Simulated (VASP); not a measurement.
# HfSeS in VASP: a series of runs

HfSeS is run at these levels: PBEsol, PBE; tasks: single point.

All numbers are computed with VASP 6.6.1; they aren't measurements. Logs are shortened: lines on timing, memory, paths and dates and some standing lists are left out, and cuts for length are marked.

## (1) The cell of the first run

The cell holds a slab with vacuum, 6 atoms: a = 3.702 Å, b = 3.702 Å, c = 24.256 Å, α = 90.00°, β = 90.00°, γ = 120.00°.

## (2) Single point, PBEsol

Input file INCAR:

```
SYSTEM = HfSeS
PREC     = Accurate       ! precision mode
ENCUT    = 400            ! plane-wave cutoff, eV
EDIFF    = 1E-6           ! SCF threshold, eV
ISMEAR   = -1             ! smearing method
SIGMA    = 0.05           ! smearing width, eV
LREAL    = .False.        ! projectors in reciprocal space
LASPH    = .True.         ! aspherical terms in the spheres
NELM     = 120            ! most SCF steps
ALGO     = Normal         ! electronic algorithm
ISIF     = 2              ! what is computed and relaxed
LWAVE    = .False.        ! write WAVECAR
LCHARG   = .True.         ! write CHGCAR
GGA      = PS             ! functional
LELF     = .True.         ! ELF
LVHAR    = .True.       
NBANDS   = 31             ! bands
GGA_COMPAT= .False.      
NELMDL   = -8
```

Input file KPOINTS:

```
Automatic mesh
0
Gamma
  8 8 1
  0 0 0
```

Input file POSCAR:

```
HfSeS
1.0
    3.7020407656      0.0000000000      0.0000000000
   -1.8510203828      3.2060613488      0.0000000000
    0.0000000000      0.0000000000     24.2556596153
S Hf Se
2 2 2
Direct
    0.3333333300      0.6666666600      0.3092061861
    0.3333333300      0.6666666600      0.5682451646
    0.6666666700      0.3333333400      0.3658648597
    0.6666666700      0.3333333400      0.6249038382
    0.0000000000      0.0000000000      0.4317548354
    0.0000000000      0.0000000000      0.6907938139
```

Potentials or basis: VASP PAW PBE potentials, release 64 (S, Hf_pv, Se).

Run with:

```
> cat potpaw_PBE.64/S/POTCAR potpaw_PBE.64/Hf_pv/POTCAR potpaw_PBE.64/Se/POTCAR > POTCAR
> mpirun -np 1 vasp_std > vasp.out
```

OUTCAR:

```text
SYSTEM = HfSeS
   PREC = Accurate
   ENCUT = 400
   EDIFF = 1E-6
   ISMEAR = -1
   LREAL = .False.
   LASPH = .True.
   NELM = 120
   ISIF = 2
   GGA = PS
   NELMDL = -8

 ion  position               nearest neighbor table
   1  0.333  0.667  0.309-   3 2.54   3 2.54   3 2.54
   2  0.333  0.667  0.568-   4 2.54   4 2.54   4 2.54
   3  0.667  0.333  0.366-   1 2.54   1 2.54   1 2.54   5 2.67   5 2.67   5 2.67
   4  0.667  0.333  0.625-   2 2.54   2 2.54   2 2.54   6 2.67   6 2.67   6 2.67
   5  0.000  0.000  0.432-   3 2.67   3 2.67   3 2.67
   6  0.000  0.000  0.691-   4 2.67   4 2.67   4 2.67

  LATTYP: Found a hexagonal cell.
 ALAT       =     3.7020407656
 C/A-ratio  =     6.5519698866

  Lattice vectors:

 A1 = (   3.7020407656,   0.0000000000,   0.0000000000)
 A2 = (  -1.8510203828,   3.2060613488,   0.0000000000)
 A3 = (   0.0000000000,   0.0000000000,  24.2556596153)

Analysis of symmetry for initial positions (statically):
=====================================================================
 Subroutine PRICEL returns:
 Original cell was already a primitive cell.

 Routine SETGRP: Setting up the symmetry group for a
 hexagonal supercell.

 Subroutine GETGRP returns: Found  6 space group operations
 (whereof  6 operations were pure point group operations)
 out of a pool of 24 trial point group operations.

The static configuration has the point symmetry C_3v.

Analysis of symmetry for dynamics (positions and initial velocities):
=====================================================================
 Subroutine PRICEL returns:
 Original cell was already a primitive cell.

 Routine SETGRP: Setting up the symmetry group for a
 hexagonal supercell.

 Subroutine GETGRP returns: Found  6 space group operations
 (whereof  6 operations were pure point group operations)
 out of a pool of 24 trial point group operations.

The dynamic configuration has the point symmetry C_3v.

 Subroutine INISYM returns: Found  6 space group operations
 (whereof  6 operations are pure point group operations),
 and found     1 'primitive' translations

----------------------------------------------------------------------------------------

                                     Primitive cell

  volume of cell :     287.8897

  direct lattice vectors                    reciprocal lattice vectors
     3.702040766  0.000000000  0.000000000     0.270121283  0.155954595  0.000000000
    -1.851020383  3.206061349  0.000000000     0.000000000  0.311909191  0.000000000
     0.000000000  0.000000000 24.255659615     0.000000000  0.000000000  0.041227491

  length of vectors
     3.702040766  3.702040766 24.255659615     0.311909190  0.311909191  0.041227491

  position of ions in fractional coordinates (direct lattice)
     0.333333330  0.666666660  0.309206186
     0.333333330  0.666666660  0.568245165
     0.666666670  0.333333340  0.365864860
     0.666666670  0.333333340  0.624903838
     0.000000000  0.000000000  0.431754835
     0.000000000  0.000000000  0.690793814

  ion indices of the primitive-cell ions
   primitive index   ion index
                 1           1
                 2           2
                 3           3
                 4           4
                 5           5
                 6           6

----------------------------------------------------------------------------------------

 KPOINTS: Automatic mesh

Automatic generation of k-mesh.
 Grid dimensions read from file:
 generate k-points for:    8    8    1

 Generating k-lattice:

  Cartesian coordinates                     Fractional coordinates (reciprocal lattice)
     0.033765160  0.019494324  0.000000000     0.125000000 -0.000000000  0.000000000
     0.000000000  0.038988649  0.000000000     0.000000000  0.125000000  0.000000000
     0.000000000  0.000000000  0.041227491     0.000000000  0.000000000  1.000000000

  Length of vectors
     0.038988649  0.038988649  0.041227491

  Shift w.r.t. Gamma in fractional coordinates (k-lattice)
     0.000000000  0.000000000  0.000000000

 Subroutine IBZKPT returns following result:
 ===========================================

 Found     10 irreducible k-points:

 Following reciprocal coordinates:
            Coordinates               Weight
  0.000000  0.000000  0.000000      1.000000
  0.125000  0.000000  0.000000      6.000000
  0.250000  0.000000  0.000000      6.000000
  0.375000 -0.000000  0.000000      6.000000
  0.500000  0.000000  0.000000      3.000000
  0.125000  0.125000  0.000000      6.000000
  0.250000  0.125000  0.000000     12.000000
  0.375000  0.125000  0.000000     12.000000
  0.250000  0.250000  0.000000      6.000000
  0.375000  0.250000  0.000000      6.000000
   k-points           NKPTS =     10   k-points in BZ     NKDIM =     10   number of bands    NBANDS=     31
   number of dos      NEDOS =    301   number of ions     NIONS =      6
   total plane-waves  NPLWV =  92160
   dimension x,y,z NGX =    24 NGY =   24 NGZ =  160
   dimension x,y,z NGXF=    48 NGYF=   48 NGZF=  320
   ions per type =               2   2   2
   NGX,Y,Z   is equivalent  to a cutoff of  10.78, 10.78, 10.97 a.u.
   NGXF,Y,Z  is equivalent  to a cutoff of  21.56, 21.56, 21.93 a.u.
 SYSTEM =  HfSeS
   PREC   = accura    normal or accurate (medium, high low for compatibility)
   ISTART =      0    job   : 0-new  1-cont  2-samecut
   ICHARG =      2    charge: 1-file 2-atom 10-const
   ISPIN  =      1    spin polarized calculation?
   LNONCOLLINEAR =      F non collinear calculations
   LSORBIT =      F    spin-orbit coupling
   LASPH  =      T    aspherical Exc in radial PAW
   ENCUT  =  400.0 eV  29.40 Ry    5.42 a.u.   6.04  6.04 39.55*2*pi/ulx,y,z
   NELM   =    120;   NELMIN=  2; NELMDL= -8     # of ELM steps
   EDIFF  = 0.1E-05   stopping-criterion for ELM
   LREAL  =      F    real-space projection
[... 7 lines left out ...]
   TEBEG  =    0.0;   TEEND  =   0.0 temperature during run
   PSTRESS=    0.0 pullay stress
   NELECT =      44.0000    total number of electrons
   NUPDOWN=      -1.0000    fix difference up-down
   EMIN   =  10.00;   EMAX   =-10.00  energy-range for DOS
   EFERMI =   0.00;   METHOD = LEGACY
   ISMEAR =    -1;   SIGMA  =   0.05  broadening in eV -4-tet -1-fermi 0-gaus
   EFERMI_NEDOS =   21; number of points for ismear=-14 and -15
   IALGO  =     38    algorithm
   IMIX   =      4    mixing-type and parameters
     AMIX     =   0.40;   BMIX     =  1.00
     AMIX_MAG =   1.60;   BMIX_MAG =  1.00
  volume/ion in A,a.u.               =      47.98       323.80
  Fermi-wavevector in a.u.,A,eV,Ry     =   0.875287  1.654052 10.423789  0.766127
  Thomas-Fermi vector in A             =   1.994936
   LORBIT       =      0    0 simple, 1 ext, 2 COOP (PROOUT), +10 PAW based schemes
   GGA     = PS    functional components
   LHFCALC =     F    Hartree Fock is set to
   AEXX    =    0.0000 exact exchange contribution
   IVDW    =     0    specifies the selected vdW correction
   LEPSILON=     F    determine dielectric tensor
   LRPA    =     F    only Hartree local field effects (RPA)
 non-spin polarized calculation
  energy-cutoff  :      400.00
  volume of cell :      287.89
 maximum number of plane-waves:      5286
   NGX = 13   NGY = 13   NGZ = 79

 number of electron      43.9999999 magnetization

 Free energy of the ion-electron system (eV)
  ---------------------------------------------------
  ext. energy  EPLUGINS =         0.00000000
  ---------------------------------------------------
  free energy    TOTEN  =       -46.18089787 eV

  energy without entropy =      -46.18084833  energy(sigma->0) =      -46.18087310

 E-fermi :  -1.0117     XC(G=0):  -5.2350

 val. band max:       -1.3794884000   @ k =   0.0000   0.0000   0.0000
 cond. band min:      -0.6134098712   @ k =   0.5000   0.0000   0.0000
 fundamental gap:      0.7660785288
 Fermi energy:        -1.0117132392

 k-point     1 :       0.0000    0.0000    0.0000
  band No.  band energies     occupation
      1     -32.4290      2.00000
      2     -32.4000      2.00000
      3     -32.3380      2.00000
      4     -32.3380      2.00000
      5     -32.3098      2.00000
      6     -32.3098      2.00000
[... 23 lines left out ...]
     30       3.6804      0.00000
     31       3.9178      0.00000

 k-point     2 :       0.1250    0.0000    0.0000
  band No.  band energies     occupation
      1     -32.4244      2.00000
      2     -32.3953      2.00000
      3     -32.3616      2.00000
      4     -32.3433      2.00000
      5     -32.3334      2.00000
      6     -32.3151      2.00000
[... 23 lines left out ...]
     30       3.1365      0.00000
     31       3.8266      0.00000

 k-point     3 :       0.2500    0.0000    0.0000
  band No.  band energies     occupation
      1     -32.4194      2.00000
      2     -32.4116      2.00000
      3     -32.3911      2.00000
      4     -32.3827      2.00000
      5     -32.3560      2.00000
      6     -32.3279      2.00000
[... 23 lines left out ...]
     30       3.3762      0.00000
     31       3.7845      0.00000

 k-point     4 :       0.3750   -0.0000    0.0000
  band No.  band energies     occupation
      1     -32.4737      2.00000
      2     -32.4456      2.00000
      3     -32.4015      2.00000
      4     -32.3724      2.00000
      5     -32.3687      2.00000
      6     -32.3406      2.00000
[... 23 lines left out ...]
     30       4.0805      0.00000
     31       4.1475      0.00000

 k-point     5 :       0.5000    0.0000    0.0000
  band No.  band energies     occupation
      1     -32.4964      2.00000
      2     -32.4683      2.00000
      3     -32.3968      2.00000
      4     -32.3740      2.00000
      5     -32.3678      2.00000
      6     -32.3458      2.00000
[... 23 lines left out ...]
     30       4.0759      0.00000
     31       4.2324      0.00000

 k-point     6 :       0.1250    0.1250    0.0000
  band No.  band energies     occupation
      1     -32.4165      2.00000
      2     -32.3988      2.00000
      3     -32.3875      2.00000
      4     -32.3706      2.00000
      5     -32.3549      2.00000
      6     -32.3267      2.00000
[... 23 lines left out ...]
     30       3.3068      0.00000
     31       3.3457      0.00000

 k-point     7 :       0.2500    0.1250    0.0000
  band No.  band energies     occupation
      1     -32.4490      2.00000
      2     -32.4209      2.00000
      3     -32.4052      2.00000
      4     -32.3761      2.00000
      5     -32.3733      2.00000
      6     -32.3452      2.00000
[... 23 lines left out ...]
     30       3.3540      0.00000
     31       3.8529      0.00000

 k-point     8 :       0.3750    0.1250    0.0000
  band No.  band energies     occupation
      1     -32.4837      2.00000
      2     -32.4556      2.00000
      3     -32.3970      2.00000
      4     -32.3868      2.00000
      5     -32.3680      2.00000
      6     -32.3586      2.00000
[... 23 lines left out ...]
     30       3.6811      0.00000
     31       4.3411      0.00000

 k-point     9 :       0.2500    0.2500    0.0000
  band No.  band energies     occupation
      1     -32.4660      2.00000
      2     -32.4379      2.00000
      3     -32.4057      2.00000
      4     -32.3962      2.00000
      5     -32.3775      2.00000
      6     -32.3672      2.00000
[... 23 lines left out ...]
     30       3.4284      0.00000
     31       4.6112      0.00000

 k-point    10 :       0.3750    0.2500    0.0000
  band No.  band energies     occupation
      1     -32.4671      2.00000
      2     -32.4389      2.00000
      3     -32.4237      2.00000
      4     -32.3956      2.00000
      5     -32.3938      2.00000
      6     -32.3647      2.00000
[... 23 lines left out ...]
     30       3.7005      0.00000
     31       4.2000      0.00000

------------------------ aborting loop because EDIFF is reached ----------------------------------------

  FORCE on cell =-STRESS in cart. coord.  units (eV):
  Direction    XX          YY          ZZ          XY          YZ          ZX
  --------------------------------------------------------------------------------------
  -------------------------------------------------------------------------------------
  Total       -2.1379775     -2.1379775     -0.4813998      0.0000000      0.0000000     -0.0000000
  in kB      -11.8983734    -11.8983734     -2.6791090      0.0000000      0.0000000     -0.0000000
  external PRESSURE =      -8.8252853 kB  Pullay stress =       0.0000000 kB

 VOLUME and BASIS-vectors are now :
 -----------------------------------------------------------------------------
  energy-cutoff  :      400.00
  volume of cell :      287.89
      direct lattice vectors                 reciprocal lattice vectors
     3.702040766  0.000000000  0.000000000     0.270121283  0.155954595  0.000000000
    -1.851020383  3.206061349  0.000000000     0.000000000  0.311909191  0.000000000
     0.000000000  0.000000000 24.255659615     0.000000000  0.000000000  0.041227491

 POSITION                                       TOTAL-FORCE (eV/Angst)
 -----------------------------------------------------------------------------------
      0.00000      2.13737      7.50000        -0.000000     -0.000000      0.102762
      0.00000      2.13737     13.78316         0.000000      0.000000      0.067198
      1.85102      1.06869      8.87429        -0.000000     -0.000000     -0.086766
      1.85102      1.06869     15.15745         0.000000      0.000000     -0.081550
      0.00000      0.00000     10.47250         0.000000     -0.000000      0.014716
      0.00000      0.00000     16.75566         0.000000     -0.000000     -0.016360
 -----------------------------------------------------------------------------------
    total drift:                                0.000000      0.000011      0.000227

  FREE ENERGIE OF THE ION-ELECTRON SYSTEM (eV)
  ---------------------------------------------------
  free  energy   TOTEN  =       -46.1808978719 eV

  energy  without entropy=      -46.1808483259  energy(sigma->0) =      -46.18087310
```

Wall time 4 min (1 thread of Intel Xeon (Emerald Rapids), shared host); peak memory 0.31 GiB.

Results:

```
Free energy            : -46.1809 eV
Largest force          : 0.103 eV/Å
Band gap on the k mesh : 0.77 eV (least direct gap 1.55 eV)
```

Forces on the atoms (eV/Å):
```
S    0.000  0.000  0.103
S    0.000  0.000  0.067
Hf   0.000  0.000 -0.087
Hf   0.000  0.000 -0.082
Se   0.000  0.000  0.015
Se   0.000  0.000 -0.016
```

Caveat: there is no dipole correction, which matters where the two faces differ; semilocal functionals underestimate gaps, and a narrow one can read as zero; the PAW data sets were made with another functional, which shifts forces and pressure a little; spin-orbit coupling is left out, which moves the levels of the heavy elements.

## (3) Single point, PBE

Input file INCAR:

```
PREC = Accurate
ENCUT = 400
EDIFF = 1E-6
ISMEAR = -1
SIGMA = 0.05
LREAL = F
LASPH = T
NELM = 120
ALGO = Normal
ISIF = 2
LWAVE = F
LCHARG = F
LDIPOL = T
IDIPOL = 3
DIPOL = 0.5 0.5 0.498
GGA = PE
NBANDS = 31
GGA_COMPAT = F
NELMDL = -8
```

Input file KPOINTS:

```
regular mesh
0
Gamma
  8 8 1
```

POSCAR is that of step 2.

Potentials or basis: VASP PAW PBE potentials, release 64 (S, Hf_pv, Se).

Run with:

```
> cat potpaw_PBE.64/S/POTCAR potpaw_PBE.64/Hf_pv/POTCAR potpaw_PBE.64/Se/POTCAR > POTCAR
> mpirun -np 1 vasp_std > vasp.out
```

It took 94 s on 1 thread of Intel Xeon 8481C, shared host; peak memory 0.31 GiB.

It converged, with:

- Free energy: -43.8732 eV
- Largest force: 0.310 eV/Å
- Band gap on the k mesh: 0.84 eV (least direct gap 1.62 eV)

Forces in eV/Å, atoms in the order of the input:
```
S    0.000  0.000 -0.194
S    0.000  0.000 -0.157
Hf   0.000  0.000 -0.123
Hf   0.000  0.000 -0.098
Se   0.000  0.000  0.262
Se   0.000  0.000  0.310
```

Levels at points of the mesh, in eV from the valence-band top:
```tsv
k point	band 18	band 19	band 20	band 21	band 22	band 23	band 24	band 25	band 26	band 27
(0.00, 0.00, 0.00)	-0.74	-0.05	-0.05	0.00	0.00	1.62	1.62	1.64	1.64	2.26
(0.50, 0.00, 0.00)	-2.54	-1.74	-1.37	-1.20	-1.12	0.84	0.92	3.51	3.53	3.55
```

Caveat: spin-orbit coupling is left out, which moves the levels of the heavy elements.
